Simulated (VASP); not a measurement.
K2BRu2:

```
CELL_PARAMETERS angstrom
4.20432 0.00000 0.00000
0.00000 4.20432 0.00000
0.00000 0.00000 5.97451
ATOMIC_POSITIONS crystal
K 0.50000 0.00000 0.01258
K 0.00000 0.50000 0.01258
B 0.00000 0.00000 0.92694
Ru 0.50000 0.00000 0.46633
Ru 0.00000 0.50000 0.46633
```

The cell was generated, and may not be a known phase.

| Property | Result |
| --- | --- |
| Program | VASP 6.6.1 |
| Task | relaxation of cell and atoms |
| Functional | PBE |
| Potentials or basis | VASP PAW PBE potentials, release 64 (K_sv, B, Ru_pv) |
| Cutoff | 600 eV |
| k mesh | 4 × 4 × 4 |
| Occupations | gaussian, width 0.1 eV |
| Spin | no spin polarisation |

At the start: pressure 5.6 GPa; volume 21.12 Å³/atom.

Problem. Where does the relaxation end?

Solution. Over 24 steps the energy falls by 2128.3 meV/atom and the volume is 20.33 Å³/atom (-3.7 %); space group P4mm (No. 99, to 0.1 Å) before and after.

The path:
```
step  energy change (eV)  largest force (eV/Å)  pressure (GPa)  volume (Å³)
   1              0.0000                3.4979            5.59       105.61
   2             -1.2238                4.8310            0.18       117.23
   3             -3.0118                3.5047           -7.39       156.77
   4             -3.6672                3.3262           -8.14       156.75
   5             -5.4941                3.1921           -9.79       156.71
   6             -6.3234                1.7980           -9.09       156.62
   7             -6.6611                1.0979           -9.50       156.65
   8             -9.0615                1.4131           -7.35       128.71
   9             -9.7743                1.4180           -2.76       114.36
  10             -8.6544                2.7265           21.93        88.17
  11             -9.8664                1.4588            0.29       108.75
  12             -9.8680                1.4659            0.98       107.69
  13            -10.1109                0.9889            0.14       107.79
  14            -10.3224                0.7856           -0.76       108.00
  15            -10.5379                0.4748           -1.51       106.70
  16            -10.5892                0.2658           -1.79       105.80
  17            -10.5897                0.2431           -1.81       105.70
  18            -10.6118                0.3459            0.37       102.10
  19            -10.6119                0.3410            0.27       102.26
  20            -10.6235                0.3070            0.28       101.99
  21            -10.6389                0.1015            0.27       101.26
  22            -10.6402                0.0619           -0.32       101.93
  23            -10.6403                0.0648           -0.21       101.80
  24            -10.6415                0.0162           -0.09       101.65
```

Final structure:
```
K B Ru
1.0
     4.09000    0.00000    0.00000
     0.00000    4.09000    0.00000
     0.00000    0.00000    6.07676
K B Ru
2 1 2
Direct
  0.50000 0.00000 0.09243
  0.00000 0.50000 0.09243
  0.00000 0.00000 0.51104
  0.50000 0.00000 0.59443
  0.00000 0.50000 0.59443
```

Caveat: the k points lie up to 0.38 Å⁻¹ apart in the final cell, too coarse for converged energies and pressures of a metal.

Run time: the PBE cell relaxation behind this (5 atoms in its input) needed 19 min (wall time) on one MPI rank of AMD EPYC 7R13 (Zen 3). Command: `mpirun -np 1 vasp_std > vasp.out`. The host was shared with other jobs.
